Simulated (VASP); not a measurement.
Set up this calculation in VASP 6.6.1, as the native input.

```yaml
Task: single point
Functional: PBEsol
Potentials_or_basis: VASP PAW PBE potentials, release 64 (Ca_sv, F)
Cutoff: 520 eV
k_mesh: 4 × 4 × 4
Occupations: methfessel-paxton, width 0.1 eV
Spin: no spin polarisation
Dipole_correction: no
Further_INCAR_settings: ALGO = Normal; EDIFF = 1e-06; NBANDS = 33; NELMDL = -8
```

The structure of CaF2 lies in POSCAR:

```
CaF2
1.0
    0.0000000000      2.7310000000      2.7310000000
    2.7310000000      0.0000000000      2.7310000000
    5.7506751346      5.7506751346     -0.2886751346
Ca F
2 4
Direct
    0.0000000000      0.0000000000      0.0000000000
    0.0244846915      0.0244846915      0.4632729628
    0.2561211729      0.2561211729      0.1158182407
    0.7683635186      0.7683635186      0.3474547221
    0.2806058644      0.2806058644      0.5790912035
    0.7928482101      0.7928482101      0.8107276849
```

The input as run:

INCAR

```
PREC     = Accurate       # precision mode
ENCUT    = 520            # plane-wave cutoff, eV
EDIFF    = 1E-6           # SCF threshold, eV
ISMEAR   = 1              # smearing method
SIGMA    = 0.1            # smearing width, eV
LREAL    = False          # projectors in reciprocal space
LASPH    = True           # aspherical terms in the spheres
NELM     = 120            # most SCF steps
ALGO     = Normal         # electronic algorithm
ISIF     = 2              # what is computed and relaxed
LWAVE    = False          # write WAVECAR
LCHARG   = True           # write CHGCAR
GGA      = PS             # functional
LELF     = True           # ELF
LVHAR    = True         
NBANDS   = 33             # bands
GGA_COMPAT= False        
NELMDL   = -8
```

KPOINTS

```
regular mesh
0
Gamma
  4 4 4
```

Potentials or basis: VASP PAW PBE potentials, release 64 (Ca_sv, F).

Run with:

```sh
$ cat potpaw_PBE.64/Ca_sv/POTCAR potpaw_PBE.64/F/POTCAR > POTCAR
$ mpirun -np 1 vasp_std > vasp.out
```

It gave:

```yaml
Largest_force: 1.489 eV/Å
Band_gap_on_the_k_mesh: 5.95 eV (least direct gap 6.21 eV)
```

Caveat: the k points lie up to 0.48 Å⁻¹ apart; the PAW data sets were made with another functional, which shifts forces and pressure a little.

Wall time 2.3 min on 1 thread of Intel Xeon 8259CL (shared host), peak memory 0.23 GiB.
